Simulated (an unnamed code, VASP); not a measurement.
**Si2C3 in VASP and in the unnamed code**

Contents of INCAR:

```
SYSTEM = Si2C3
PREC = Accurate ; ENCUT = 600
EDIFF = 1E-6 ; ISMEAR = 0
SIGMA = 0.1 ; LREAL = .FALSE.
LASPH = .TRUE. ; NELM = 80
ALGO = Normal ; ISIF = 3
LWAVE = .FALSE. ; LCHARG = .FALSE.
GGA = PE ; IBRION = 2
NSW = 90 ; EDIFFG = -0.04
```

KPOINTS

```
Automatic mesh
0
G
  6 6 1
  0 0 0
```

POSCAR

```
Si2C3
1.0
    2.7091322400      0.0000000000      0.0000000000
   -1.3545661200      2.3461773400      0.0000000000
    0.0000000000      0.0000000000     21.6593114300
Si C
4 6
Direct
    0.3333333300      0.6666666700      0.0000000000
    0.3333333300      0.6666666700      0.4000000000
    0.3333333300      0.6666666700      0.6000000000
    0.6666666700      0.3333333300      0.5000000000
    0.3333333300      0.6666666700      0.2000000000
    0.3333333300      0.6666666700      0.8000000000
    0.6666666700      0.3333333300      0.1000000000
    0.6666666700      0.3333333300      0.3000000000
    0.6666666700      0.3333333300      0.7000000000
    0.6666666700      0.3333333300      0.9000000000
```

Input for the unnamed code:

```yaml
crystal:
  lattice:
    - [2.70913224, 0.0, 0.0]
    - [-1.35456612, 2.34617734, 0.0]
    - [0.0, 0.0, 21.65931143]
  atoms:
    - { symbol: Si, position: [0.33333333, 0.66666667, 0.0] }
    - { symbol: Si, position: [0.33333333, 0.66666667, 0.4] }
    - { symbol: Si, position: [0.33333333, 0.66666667, 0.6] }
    - { symbol: Si, position: [0.66666667, 0.33333333, 0.5] }
    - { symbol: C, position: [0.33333333, 0.66666667, 0.2] }
    - { symbol: C, position: [0.33333333, 0.66666667, 0.8] }
    - { symbol: C, position: [0.66666667, 0.33333333, 0.1] }
    - { symbol: C, position: [0.66666667, 0.33333333, 0.3] }
    - { symbol: C, position: [0.66666667, 0.33333333, 0.7] }
    - { symbol: C, position: [0.66666667, 0.33333333, 0.9] }
basis:
  ecutwfc: 420
kpoints:
  mp_grid: { grid: [6, 6, 1] }
hamiltonian:
  xc: pbe
scf:
  occupations: { method: gaussian, width: 0.1 }
  lower_state_search: "off"
output:
  forces: true
  stress: true
  eigenvalues: true
relax:
  adjacent_minimum: "off"
  f_tol: 0.04
  max_steps: 70
  cell: { stress_tol: 0.4 }
```

Alike in both runs: task relaxation of cell and atoms; functional PBE; k mesh 6 × 6 × 1; occupations gaussian, width 0.1 eV; no spin polarisation.

```csv
,VASP,unnamed code
version,VASP 6.6.1,unnamed code
potentials or method,"VASP PAW PBE potentials, release 64 (Si, C), cutoff 600 eV","scalar-relativistic, plane waves, PAW"
valence electrons in the cell,40,40
```

The unnamed code gave:

```
gap on the k mesh at the Fermi level, each at its own relaxed structure (eV) : none
relaxed volume (Å³/atom)                                                     : 9.31
relaxed cell length with the largest relative difference (Å)                 : 13.978
```

**Question.** Which values does VASP return?

**Answer.** gap on the k mesh at the Fermi level, each at its own relaxed structure (eV): none; relaxed volume (Å³/atom): 9.84; relaxed cell length with the largest relative difference (Å): 14.798.

A gap of «none» marks a metal or a gap that the smearing closes. One of these differences is far larger than is usual between the two programs; its cause wasn't traced.

The k mesh is coarse, so the values compare programs but aren't converged. Noted on VASP's run: the volume moved by over 15 %.

Time and hardware:

- unnamed code: 123 s of wall time on 1 thread of an Intel Xeon at 2.5 GHz (Skylake/Cascade Lake), started by `dft run input.yaml --threads 1 --pin off --max-ram 2560MiB --backend cpu --events-out ev --progress --plain --runs-dir out`.

Each time is that of a single run on a shared host, so it is rough. The unnamed code's time covers its whole relaxation, of 20 steps. The unnamed code was a development build.
